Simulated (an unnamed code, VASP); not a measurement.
## Cu in VASP and in the unnamed code

```
CELL_PARAMETERS angstrom
0.00000 7.26070 7.26070
7.26070 0.00000 7.26070
7.26070 7.26070 0.00000
ATOMIC_POSITIONS crystal
Cu 0.00000 0.00000 0.00000
Cu 0.00000 0.00000 0.25000
Cu 0.00000 0.00000 0.50000
Cu 0.00000 0.00000 0.75000
Cu 0.00000 0.25000 0.00000
Cu 0.00000 0.25000 0.25000
Cu 0.00000 0.25000 0.50000
Cu 0.00000 0.25000 0.75000
Cu 0.00000 0.50000 0.00000
Cu 0.00000 0.50000 0.25000
Cu 0.00000 0.50000 0.50000
Cu 0.00000 0.50000 0.75000
Cu 0.00000 0.75000 0.00000
Cu 0.00000 0.75000 0.25000
Cu 0.00000 0.75000 0.50000
Cu 0.00000 0.75000 0.75000
Cu 0.25000 0.00000 0.00000
Cu 0.25000 0.00000 0.25000
Cu 0.25000 0.00000 0.50000
Cu 0.25000 0.00000 0.75000
Cu 0.25000 0.25000 0.00000
Cu 0.25000 0.25000 0.25000
Cu 0.25000 0.25000 0.50000
Cu 0.25000 0.25000 0.75000
Cu 0.25000 0.50000 0.00000
Cu 0.25000 0.50000 0.25000
Cu 0.25000 0.50000 0.50000
Cu 0.25000 0.50000 0.75000
Cu 0.25000 0.75000 0.00000
Cu 0.25000 0.75000 0.25000
Cu 0.25000 0.75000 0.50000
Cu 0.25000 0.75000 0.75000
Cu 0.50000 0.00000 0.00000
Cu 0.50000 0.00000 0.25000
Cu 0.50000 0.00000 0.50000
Cu 0.50000 0.00000 0.75000
Cu 0.50000 0.25000 0.00000
Cu 0.50000 0.25000 0.25000
Cu 0.50000 0.25000 0.50000
Cu 0.50000 0.25000 0.75000
Cu 0.50000 0.50000 0.00000
Cu 0.50000 0.50000 0.25000
Cu 0.50000 0.50000 0.50000
Cu 0.50000 0.50000 0.75000
Cu 0.50000 0.75000 0.00000
Cu 0.50000 0.75000 0.25000
Cu 0.50000 0.75000 0.50000
Cu 0.50000 0.75000 0.75000
Cu 0.75000 0.00000 0.00000
Cu 0.75000 0.00000 0.25000
Cu 0.75000 0.00000 0.50000
Cu 0.75000 0.00000 0.75000
Cu 0.75000 0.25000 0.00000
Cu 0.75000 0.25000 0.25000
Cu 0.75000 0.25000 0.50000
Cu 0.75000 0.25000 0.75000
Cu 0.75000 0.50000 0.00000
Cu 0.75000 0.50000 0.25000
Cu 0.75000 0.50000 0.50000
Cu 0.75000 0.50000 0.75000
Cu 0.75000 0.75000 0.00000
Cu 0.75000 0.75000 0.25000
Cu 0.75000 0.75000 0.50000
Cu 0.75000 0.75000 0.75000
```

Alike in both runs: task single point; functional PBE; k mesh 3 × 3 × 3; occupations methfessel-paxton of order 1, width 0.1 eV; no spin polarisation.

|  | VASP | unnamed code |
| --- | --- | --- |
| version | VASP 6.6.1 | unnamed code |
| potentials or method | VASP PAW PBE potentials, release 64 (Cu) | plane-wave PAW DFT |
| plane-wave cutoff (eV) | 520 | 420 |
| valence electrons in the cell | 704 | 1216 |

|  | VASP | unnamed code | unnamed code less VASP |
| --- | --- | --- | --- |
| pressure (GPa) | 0.3 | -0.3 | -0.62 |

VASP's potentials hold 704 valence electrons a cell and the unnamed code's 1216, so a difference there can come from the potentials and not from the codes.

Run times:

- unnamed code: 3 s of wall time on 1 NVIDIA H100 GPU, with 4 threads of an AMD EPYC 7R13 (Zen 3).

Each time is that of a single run on a host shared with other jobs, which can slow it. A run may also have computed things that aren't shown. The unnamed code was a development build.
